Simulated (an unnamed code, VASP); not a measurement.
**Mo6CO in VASP and in the unnamed code**

The input INCAR:

```
SYSTEM = Mo6CO
PREC     = Accurate       ! precision mode
ENCUT    = 520            ! plane-wave cutoff, eV
EDIFF    = 1E-6           ! SCF threshold, eV
ISMEAR   = 0              ! smearing method
SIGMA    = 0.1            ! smearing width, eV
LREAL    = .False.        ! projectors in reciprocal space
LASPH    = .True.         ! aspherical terms in the spheres
NELM     = 100            ! most SCF steps
ALGO     = Normal         ! electronic algorithm
ISIF     = 2              ! what is computed and relaxed
LWAVE    = .False.        ! write WAVECAR
LCHARG   = .False.        ! write CHGCAR
LDIPOL   = .True.       
IDIPOL   = 3            
DIPOL    = 0.5 0.5 0.328
GGA      = PE             ! functional
NBANDS   = 57             ! bands
```

File KPOINTS:

```
regular mesh
0
Gamma
  6 6 1
  0 0 0
```

File POSCAR:

```
Mo6CO
1.0
    4.4695355114      0.0000000000      0.0000000000
   -2.2347677557      3.8707312960      0.0000000000
    0.0000000000      0.0000000000     22.2594351375
Mo C O
6 1 1
Direct
    0.6666666667      0.3333333333      0.1796990793
    0.3333333333      0.6666666667      0.2206857490
    0.0000000000      0.0000000000      0.2616724188
    0.6666666667      0.3333333333      0.2990140341
    0.3333333333      0.6666666667      0.3355214634
    0.0000000000      0.0000000000      0.3710532224
    0.1666666667      0.3333333333      0.4537147989
    0.2415879097      0.4831758193      0.4988457496
```

Input for the unnamed code:

```yaml
crystal:
  lattice:
    - [4.4695355114, 0.0, 0.0]
    - [-2.2347677557, 3.870731296, 0.0]
    - [0.0, 0.0, 22.2594351375]
  atoms:
    - { symbol: Mo, position: [0.6666666667, 0.3333333333, 0.1796990793] }
    - { symbol: Mo, position: [0.3333333333, 0.6666666667, 0.220685749] }
    - { symbol: Mo, position: [0.0, 0.0, 0.2616724188] }
    - { symbol: Mo, position: [0.6666666667, 0.3333333333, 0.2990140341] }
    - { symbol: Mo, position: [0.3333333333, 0.6666666667, 0.3355214634] }
    - { symbol: Mo, position: [0.0, 0.0, 0.3710532224] }
    - { symbol: C, position: [0.1666666667, 0.3333333333, 0.4537147989] }
    - { symbol: O, position: [0.2415879097, 0.4831758193, 0.4988457496] }
basis:
  ecutwfc: 420
kpoints:
  mp_grid: { grid: [6, 6, 1] }
hamiltonian:
  xc: pbe
scf:
  occupations: { method: gaussian, width: 0.1 }
output:
  forces: true
  eigenvalues: true
efield:
  axis: 3
  dipole_correction: true
  ramp_width: 0.04
```

Alike in both runs: task single point; functional PBE; k mesh 6 × 6 × 1; occupations gaussian, width 0.1 eV; no spin polarisation.

```csv
,VASP,unnamed code
version,VASP 6.6.1,unnamed code
potentials or method,"VASP PAW PBE potentials, release 64 (Mo_sv, C, O)","scalar-relativistic, plane waves, PAW"
plane-wave cutoff (eV),520,420
valence electrons in the cell,94,94
```

The unnamed code gave:

- gap on the k mesh at the Fermi level (eV): none
- rms of the force components (eV/Å): 0.745

Task: What did VASP give for the same quantities?

Result: gap on the k mesh at the Fermi level (eV): none; rms of the force components (eV/Å): 0.796.

Atom by atom the forces differ by 0.229 eV/Å (rms over components). A gap of «none» marks a metal or a gap that the smearing closes.

Noted on VASP's run: the standard files for N, O and F lose accuracy on very short bonds.

Run times:

- unnamed code: 4.7 s of wall time on 2 threads of an AMD EPYC 9R45 (Zen 5), started by `dft run input.yaml --threads 2 --pin off --max-ram 6144MiB --backend cpu --events-out ev --progress --plain --runs-dir out`.

Each run was timed once on a shared host, so it is rough. A time includes anything else that the run computed. The unnamed code was a development build. These times show the scale of the cost.
